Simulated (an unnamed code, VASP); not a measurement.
**Cu in VASP and in the unnamed code**

The input INCAR:

```
PREC = Accurate ; ENCUT = 820
EDIFF = 1E-6 ; ISMEAR = 0
SIGMA = 0.15 ; LREAL = F
LASPH = T ; NELM = 120
ALGO = Normal ; ISIF = 2
LWAVE = F ; LCHARG = F
GGA = PE ; NBANDS = 16
GGA_COMPAT = F
```

The input KPOINTS:

```
regular mesh
0
Gamma
  24 24 24
```

File POSCAR:

```
Cu
1.0
    0.0000000000      1.9255516070      1.7824831226
    1.9255516070      0.0000000000      1.7824831226
    1.9255516070      1.9255516070      0.0000000000
Cu
1
Direct
    0.0000000000      0.0000000000      0.0000000000
```

Input for the unnamed code:

```yaml
crystal:
  lattice:
    - [0.0, 1.925551607, 1.7824831226]
    - [1.925551607, 0.0, 1.7824831226]
    - [1.925551607, 1.925551607, 0.0]
  atoms:
    - { symbol: Cu, position: [0.0, 0.0, 0.0] }
basis:
  ecutwfc: 520.0
kpoints:
  mp_grid: { grid: [24, 24, 24] }
hamiltonian:
  xc: pbe
  pseudopotentials: { kind: paw, paw: { folder: soft_1 } }
scf:
  occupations: { method: gaussian, width: 0.15 }
output:
  forces: true
  stress: true
  eigenvalues: true
```

Alike in both runs: task single point; functional PBE; k mesh 24 × 24 × 24; occupations gaussian, width 0.15 eV; no spin polarisation.

```csv
,VASP,unnamed code
version,VASP 6.6.1,unnamed code
potentials or method,"VASP PAW PBE potentials, release 64 (Cu_sv_GW)","scalar-relativistic, plane waves, PAW"
plane-wave cutoff (eV),820,520
valence electrons in the cell,19,19
```

```csv
,VASP,unnamed code,unnamed code less VASP
gap on the k mesh at the Fermi level (eV),none,none,-
pressure (GPa),-11.3,-10.9,+0.39
"traceless stress, the component that is largest in VASP (GPa)",1.57,1.56,-0.011
```

A gap of «none» marks a metal or a gap that the smearing closes. With one functional, cell and mesh, what is left measures potentials, basis and numerics.

Time and hardware:

- unnamed code: 23 s of wall time on 1 thread of an Arm Neoverse N1, started by `dft run input.yaml --threads 1 --pin off --max-ram 2048MiB --backend cpu --events-out ev --progress --plain --runs-dir out`.

Each time is that of a single run on a host shared with other jobs, which can slow it. A run may also have computed things that aren't shown. The unnamed code was a development build.
